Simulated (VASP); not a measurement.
**GaCu3As4: single point with PBE**

GaCu3As4:

```
Ga Cu As
1.0
     5.14711    0.00000    0.00000
     0.00000    5.14711    0.00000
     0.00000    0.00000    5.14711
Ga Cu As
1 3 4
Direct
  0.50000 0.50000 0.50000
  0.50000 0.00000 0.00000
  0.00000 0.50000 0.00000
  0.00000 0.00000 0.50000
  0.00000 0.50000 0.50000
  0.50000 0.00000 0.50000
  0.50000 0.50000 0.00000
  0.00000 0.00000 0.00000
```

```yaml
Program: VASP 6.6.1
Task: single point
Functional: PBE
Potentials_or_basis: VASP PAW PBE potentials, release 64 (Ga_d, Cu, As)
Cutoff: 520 eV
k_mesh: 8 × 8 × 8
Occupations: gaussian, width 0.1 eV
Spin: no spin polarisation
Dipole_correction: no
Further_INCAR_settings: ALGO = Normal; EDIFF = 1e-06; NBANDS = 43
```

* Pressure: 0.2 GPa
* Band gap on the k mesh: zero (bands 33 and 34 overlap by 3.70 eV)

Levels at points of the mesh, in eV from the Fermi level:
```tsv
k point	band 31	band 32	band 33	band 34	band 35	band 36
(0.00, 0.00, 0.00)	-1.58	-1.54	-1.54	-1.54	0.86	0.86
(0.50, 0.00, 0.00)	-1.13	-0.63	-0.54	-0.54	-0.27	-0.27
(0.50, 0.50, 0.00)	-1.75	-1.33	0.36	1.66	1.66	1.90
(0.50, 0.50, 0.50)	2.15	2.15	2.15	2.28	2.28	2.28
```

It took 120 s on 1 thread of Intel(R) Xeon(R) 6975P-C (Granite Rapids), with other jobs on the host, peak memory 0.35 GiB.
